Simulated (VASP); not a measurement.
# N (P2_13) in VASP: notebook

N is run at these levels: LDA; tasks: single point.

All numbers are computed with VASP 6.6.1; they aren't measurements. Logs are shortened: lines on timing, memory, paths and dates and some standing lists are left out, and cuts for length are marked.

## 1. The cell of the first run

The structure is cubic, space group P2_13 (No. 198). Conventional cell: a = 5.649 Å, b = 5.649 Å, c = 5.649 Å, α = 90.00°, β = 90.00°, γ = 90.00°. N (site symmetry 3) has 12 N at 3.78 to 4.25 Å within 5.0 Å.

## 2. Single point, LDA

INCAR reads:

```
SYSTEM = N
PREC = Accurate
ENCUT = 600
EDIFF = 1E-6
ISMEAR = 0
SIGMA = 0.1
LREAL = .FALSE.
LASPH = .TRUE.
NELM = 120
ALGO = Normal
ISIF = 2
LWAVE = .FALSE.
LCHARG = .FALSE.
GGA = CA
NBANDS = 18
GGA_COMPAT = .FALSE.
```

KPOINTS reads:

```
regular mesh
0
G
  4 4 4
  0 0 0
```

POSCAR reads:

```
N
1.0
    5.6490000000      0.0000000000      0.0000000000
    0.0000000000      5.6490000000      0.0000000000
    0.0000000000      0.0000000000      5.6490000000
N
4
Direct
    0.0300000000      0.0300000000      0.0300000000
    0.4700000000      0.9700000000      0.5300000000
    0.5300000000      0.4700000000      0.9700000000
    0.9700000000      0.5300000000      0.4700000000
```

Potentials or basis: VASP PAW LDA potentials, release 64 (N).

The run is started by

```sh
$ cat potpaw_LDA.64/N/POTCAR > POTCAR
$ mpirun -np 1 vasp_std > vasp.out
```

OUTCAR:

```text
SYSTEM = N
   PREC = Accurate
   ENCUT = 600
   EDIFF = 1E-6
   ISMEAR = 0
   LREAL = .FALSE.
   LASPH = .TRUE.
   NELM = 120
   ISIF = 2
   GGA = CA

 ion  position               nearest neighbor table
   1  0.030  0.030  0.030-
   2  0.470  0.970  0.530-
   3  0.530  0.470  0.970-
   4  0.970  0.530  0.470-

  LATTYP: Found a simple cubic cell.
 ALAT       =     5.6490000000

  Lattice vectors:

 A1 = (   5.6490000000,   0.0000000000,   0.0000000000)
 A2 = (   0.0000000000,   5.6490000000,   0.0000000000)
 A3 = (   0.0000000000,   0.0000000000,   5.6490000000)

Analysis of symmetry for initial positions (statically):
=====================================================================
 Subroutine PRICEL returns:
 Original cell was already a primitive cell.

 Routine SETGRP: Setting up the symmetry group for a
 simple cubic supercell.

 Subroutine GETGRP returns: Found 12 space group operations
 (whereof  3 operations were pure point group operations)
 out of a pool of 48 trial point group operations.

The static configuration has the point symmetry C_3 .
 The point group associated with its full space group is T   .

Analysis of symmetry for dynamics (positions and initial velocities):
=====================================================================
 Subroutine PRICEL returns:
 Original cell was already a primitive cell.

 Routine SETGRP: Setting up the symmetry group for a
 simple cubic supercell.

 Subroutine GETGRP returns: Found 12 space group operations
 (whereof  3 operations were pure point group operations)
 out of a pool of 48 trial point group operations.

The dynamic configuration has the point symmetry C_3 .
 The point group associated with its full space group is T   .

 Subroutine INISYM returns: Found 12 space group operations
 (whereof  3 operations are pure point group operations),
 and found     1 'primitive' translations

----------------------------------------------------------------------------------------

                                     Primitive cell

  volume of cell :     180.2664

  direct lattice vectors                    reciprocal lattice vectors
     5.649000000  0.000000000  0.000000000     0.177022482  0.000000000  0.000000000
     0.000000000  5.649000000  0.000000000     0.000000000  0.177022482  0.000000000
     0.000000000  0.000000000  5.649000000     0.000000000  0.000000000  0.177022482

  length of vectors
     5.649000000  5.649000000  5.649000000     0.177022482  0.177022482  0.177022482

  position of ions in fractional coordinates (direct lattice)
     0.030000000  0.030000000  0.030000000
     0.470000000  0.970000000  0.530000000
     0.530000000  0.470000000  0.970000000
     0.970000000  0.530000000  0.470000000

  ion indices of the primitive-cell ions
   primitive index   ion index
                 1           1
                 2           2
                 3           3
                 4           4

----------------------------------------------------------------------------------------

 KPOINTS: regular mesh

Automatic generation of k-mesh.
 Grid dimensions read from file:
 generate k-points for:    4    4    4

 Generating k-lattice:

  Cartesian coordinates                     Fractional coordinates (reciprocal lattice)
     0.044255620  0.000000000  0.000000000     0.250000000  0.000000000  0.000000000
     0.000000000  0.044255620  0.000000000     0.000000000  0.250000000  0.000000000
     0.000000000  0.000000000  0.044255620     0.000000000  0.000000000  0.250000000

  Length of vectors
     0.044255620  0.044255620  0.044255620

  Shift w.r.t. Gamma in fractional coordinates (k-lattice)
     0.000000000  0.000000000  0.000000000

 Subroutine IBZKPT returns following result:
 ===========================================

 Found     11 irreducible k-points:

 Following reciprocal coordinates:
            Coordinates               Weight
  0.000000  0.000000  0.000000      1.000000
  0.250000  0.000000  0.000000      6.000000
  0.500000  0.000000  0.000000      3.000000
  0.250000  0.250000  0.000000     12.000000
  0.500000  0.250000  0.000000      6.000000
 -0.250000  0.500000  0.000000      6.000000
  0.500000  0.500000  0.000000      3.000000
  0.250000  0.250000  0.250000      8.000000
  0.500000  0.250000  0.250000     12.000000
  0.500000  0.500000  0.250000      6.000000
  0.500000  0.500000  0.500000      1.000000
   k-points           NKPTS =     11   k-points in BZ     NKDIM =     11   number of bands    NBANDS=     18
   number of dos      NEDOS =    301   number of ions     NIONS =      4
   total plane-waves  NPLWV = 110592
   dimension x,y,z NGX =    48 NGY =   48 NGZ =   48
   dimension x,y,z NGXF=    96 NGYF=   96 NGZF=   96
   ions per type =               4
   NGX,Y,Z   is equivalent  to a cutoff of  14.13, 14.13, 14.13 a.u.
   NGXF,Y,Z  is equivalent  to a cutoff of  28.25, 28.25, 28.25 a.u.
 SYSTEM =  N
   PREC   = accura    normal or accurate (medium, high low for compatibility)
   ISTART =      0    job   : 0-new  1-cont  2-samecut
   ICHARG =      2    charge: 1-file 2-atom 10-const
   ISPIN  =      1    spin polarized calculation?
   LNONCOLLINEAR =      F non collinear calculations
   LSORBIT =      F    spin-orbit coupling
   LASPH  =      T    aspherical Exc in radial PAW
   ENCUT  =  600.0 eV  44.10 Ry    6.64 a.u.  11.28 11.28 11.28*2*pi/ulx,y,z
   NELM   =    120;   NELMIN=  2; NELMDL= -5     # of ELM steps
   EDIFF  = 0.1E-05   stopping-criterion for ELM
   LREAL  =      F    real-space projection
[... 7 lines left out ...]
   TEBEG  =    0.0;   TEEND  =   0.0 temperature during run
   PSTRESS=    0.0 pullay stress
   NELECT =      20.0000    total number of electrons
   NUPDOWN=      -1.0000    fix difference up-down
   EMIN   =  10.00;   EMAX   =-10.00  energy-range for DOS
   EFERMI =   0.00;   METHOD = LEGACY
   ISMEAR =     0;   SIGMA  =   0.10  broadening in eV -4-tet -1-fermi 0-gaus
   EFERMI_NEDOS =   21; number of points for ismear=-14 and -15
   IALGO  =     38    algorithm
   IMIX   =      4    mixing-type and parameters
     AMIX     =   0.40;   BMIX     =  1.00
     AMIX_MAG =   1.60;   BMIX_MAG =  1.00
  volume/ion in A,a.u.               =      45.07       304.12
  Fermi-wavevector in a.u.,A,eV,Ry     =   0.786647  1.486547  8.419470  0.618814
  Thomas-Fermi vector in A             =   1.891228
   LORBIT       =      0    0 simple, 1 ext, 2 COOP (PROOUT), +10 PAW based schemes
   GGA     = CA    functional components
   LHFCALC =     F    Hartree Fock is set to
   AEXX    =    0.0000 exact exchange contribution
   IVDW    =     0    specifies the selected vdW correction
   LEPSILON=     F    determine dielectric tensor
   LRPA    =     F    only Hartree local field effects (RPA)
 non-spin polarized calculation
 Gauss-broadening in eV      SIGMA  =   0.10
  energy-cutoff  :      600.00
  volume of cell :      180.27
 maximum number of plane-waves:      6062
 NGX is ok and might be reduce to    48

 number of electron      19.9999998 magnetization

 Free energy of the ion-electron system (eV)
  ---------------------------------------------------
  ext. energy  EPLUGINS =         0.00000000
  ---------------------------------------------------
  free energy    TOTEN  =        -2.83765237 eV

  energy without entropy =       -2.69646610  energy(sigma->0) =       -2.76705923

 E-fermi :  -5.7167     XC(G=0):  -5.5380

 val. band max:       -5.7305264892   @ k =   0.0000   0.0000   0.0000
 cond. band min:      -5.7043417580   @ k =   0.5000   0.5000   0.0000
 fundamental gap:      0.0261847312
 Fermi energy:        -5.7167029129

 k-point     1 :       0.0000    0.0000    0.0000
  band No.  band energies     occupation
      1     -17.1240      2.00000
      2     -16.9110      2.00000
      3     -16.9110      2.00000
      4     -16.9110      2.00000
      5      -6.1885      2.00000
      6      -6.1885      2.00000
[... 10 lines left out ...]
     17       0.5040      0.00000
     18       4.1473      0.00000

 k-point     2 :       0.2500    0.0000    0.0000
  band No.  band energies     occupation
      1     -17.0951      2.00000
      2     -16.9516      2.00000
      3     -16.9085      2.00000
      4     -16.9013      2.00000
      5      -6.1421      2.00000
      6      -6.1395      2.00000
[... 10 lines left out ...]
     17       0.9008      0.00000
     18       3.1734      0.00000

 k-point     3 :       0.5000    0.0000    0.0000
  band No.  band energies     occupation
      1     -17.0246      2.00000
      2     -17.0246      2.00000
      3     -16.9034      2.00000
      4     -16.9034      2.00000
      5      -6.0221      1.99998
      6      -6.0221      1.99998
[... 10 lines left out ...]
     17       1.9080      0.00000
     18       1.9080      0.00000

 k-point     4 :       0.2500    0.2500    0.0000
  band No.  band energies     occupation
      1     -17.0701      2.00000
      2     -16.9586      2.00000
      3     -16.9223      2.00000
      4     -16.9045      2.00000
      5      -6.1247      2.00000
      6      -6.0811      2.00000
[... 102 lines left out ...]
      4     -16.9273      2.00000
      5      -6.1811      2.00000
      6      -6.1811      2.00000
[... 10 lines left out ...]
     17       2.4908      0.00000
     18       2.4908      0.00000

 k-point    10 :       0.5000    0.5000    0.2500
  band No.  band energies     occupation
      1     -16.9817      2.00000
      2     -16.9817      2.00000
      3     -16.9435      2.00000
      4     -16.9435      2.00000
      5      -6.2291      2.00000
      6      -6.2291      2.00000
[... 10 lines left out ...]
     17       3.1863      0.00000
     18       3.1876      0.00000

 k-point    11 :       0.5000    0.5000    0.5000
  band No.  band energies     occupation
      1     -16.9620      2.00000
      2     -16.9620      2.00000
      3     -16.9620      2.00000
      4     -16.9620      2.00000
      5      -6.2809      2.00000
      6      -6.2809      2.00000
[... 10 lines left out ...]
     17       3.7476      0.00000
     18       3.7476      0.00000

------------------------ aborting loop because EDIFF is reached ----------------------------------------

  FORCE on cell =-STRESS in cart. coord.  units (eV):
  Direction    XX          YY          ZZ          XY          YZ          ZX
  --------------------------------------------------------------------------------------
  -------------------------------------------------------------------------------------
  Total       -5.0929532     -5.0929532     -5.0929532      0.0000000      0.0000000     -0.0000000
  in kB      -45.2653148    -45.2653148    -45.2653148      0.0000000      0.0000000     -0.0000000
  external PRESSURE =     -45.2653148 kB  Pullay stress =       0.0000000 kB

 VOLUME and BASIS-vectors are now :
 -----------------------------------------------------------------------------
  energy-cutoff  :      600.00
  volume of cell :      180.27
      direct lattice vectors                 reciprocal lattice vectors
     5.649000000  0.000000000  0.000000000     0.177022482  0.000000000  0.000000000
     0.000000000  5.649000000  0.000000000     0.000000000  0.177022482  0.000000000
     0.000000000  0.000000000  5.649000000     0.000000000  0.000000000  0.177022482

 POSITION                                       TOTAL-FORCE (eV/Angst)
 -----------------------------------------------------------------------------------
      0.16947      0.16947      0.16947         0.226454      0.226454      0.226454
      2.65503      5.47953      2.99397        -0.226454     -0.226454      0.226454
      2.99397      2.65503      5.47953         0.226454     -0.226454     -0.226454
      5.47953      2.99397      2.65503        -0.226454      0.226454     -0.226454
 -----------------------------------------------------------------------------------
    total drift:                               -0.000000     -0.000000      0.000000

  FREE ENERGIE OF THE ION-ELECTRON SYSTEM (eV)
  ---------------------------------------------------
  free  energy   TOTEN  =        -2.8376523655 eV

  energy  without entropy=       -2.6964661034  energy(sigma->0) =       -2.76705923
```

Run time: 25 s. Hardware: 1 thread of Intel Xeon 8481C, shared host; peak memory 0.24 GiB.

Results:

```yaml
Free_energy: -2.8377 eV
Pressure: -4.5 GPa
Largest_force: 0.392 eV/Å
Band_gap_on_the_k_mesh: zero (bands 10 and 11 overlap by 0.16 eV)
```

Forces in eV/Å, atoms in the order of the input:
```
N    0.226  0.226  0.226
N   -0.226 -0.226  0.226
N    0.226 -0.226 -0.226
N   -0.226  0.226 -0.226
```

Levels at points of the mesh, in eV from the Fermi level:
| k point | band 7 | band 8 | band 9 | band 10 | band 11 | band 12 | band 13 | band 14 |
| --- | --- | --- | --- | --- | --- | --- | --- | --- |
| (0.00, 0.00, 0.00) | -0.47 | -0.01 | -0.01 | -0.01 | 0.02 | 0.02 | 0.07 | 0.27 |
| (0.50, 0.00, 0.00) | -0.26 | -0.26 | -0.16 | -0.16 | 0.03 | 0.03 | 0.16 | 0.16 |
| (0.50, 0.50, 0.00) | -0.32 | -0.32 | -0.14 | -0.14 | 0.01 | 0.01 | 0.19 | 0.19 |
| (0.50, 0.50, 0.50) | -0.56 | -0.56 | 0.17 | 0.17 | 0.17 | 0.17 | 0.19 | 0.19 |

Caveat: the cell stands under tension; the nearest neighbours stand farther apart than a usual bond.

## 3. Single point, LDA, collinear spin, ferromagnetic start

INCAR reads:

```
SYSTEM = N
  PREC = Accurate
  ENCUT = 600
  EDIFF = 1E-6
  ISMEAR = 0
  SIGMA = 0.1
  LREAL = .FALSE.
  LASPH = .TRUE.
  NELM = 200
  ALGO = Normal
  ISIF = 2
  LWAVE = .FALSE.
  LCHARG = .FALSE.
  ISPIN = 2
  MAGMOM = 1 1 1 1
  LORBIT = 11
  GGA = CA
  NBANDS = 22
  GGA_COMPAT = .FALSE.
```

KPOINTS is that of step 2.

POSCAR is that of step 2.

Potentials or basis: VASP PAW LDA potentials, release 64 (N).

The run is started by

```sh
$ cat potpaw_LDA.64/N/POTCAR > POTCAR
$ mpirun -np 1 vasp_std > vasp.out
```

Wall time 80 s (1 thread of Intel Xeon 8481C, shared host); peak memory 0.29 GiB.

It converged, with:

```
Free energy                                           : -11.7106 eV
Pressure                                              : -0.3 GPa
Largest force                                         : 0.005 eV/Å
Band gap on the k mesh                                : 2.76 eV (least direct gap 2.83 eV)
Net moment                                            : 12.00 μB per cell
Site moments                                          : N +1.92 μB
Valence electrons inside the program's atomic spheres : N 3.24
```

Forces in eV/Å, atoms in the order of the input:
```
N    0.003  0.003  0.003
N   -0.003 -0.003  0.003
N    0.003 -0.003 -0.003
N   -0.003  0.003 -0.003
```

Levels at points of the mesh, in eV from the valence-band top:
Spin up:
```
           k point  band 13  band 14  band 15  band 16  band 17  band 18  band 19  band 20
(0.00, 0.00, 0.00)    -0.19     0.00     0.00     0.00     6.61    10.29    10.29    10.29
(0.50, 0.00, 0.00)    -0.10    -0.10    -0.09    -0.09     7.97     7.97    10.85    10.85
(0.50, 0.50, 0.00)    -0.07    -0.07    -0.03    -0.03     9.03     9.03     9.16     9.16
(0.50, 0.50, 0.50)    -0.06    -0.06    -0.06    -0.06     9.83     9.83     9.83     9.83
```
Spin down:
```tsv
k point	band 1	band 2	band 3	band 4	band 5	band 6	band 7	band 8
(0.00, 0.00, 0.00)	-7.58	-7.26	-7.26	-7.26	2.94	2.94	2.94	3.70
(0.50, 0.00, 0.00)	-7.43	-7.43	-7.25	-7.25	3.23	3.23	3.28	3.28
(0.50, 0.50, 0.00)	-7.38	-7.38	-7.30	-7.30	3.03	3.03	3.17	3.17
(0.50, 0.50, 0.50)	-7.34	-7.34	-7.34	-7.34	2.76	2.76	2.76	2.76
```

Caveat: the nearest neighbours stand farther apart than a usual bond. A k mesh can miss the band edges.

The gap in the log of VASP goes by the Fermi energy; the results here count the filled bands.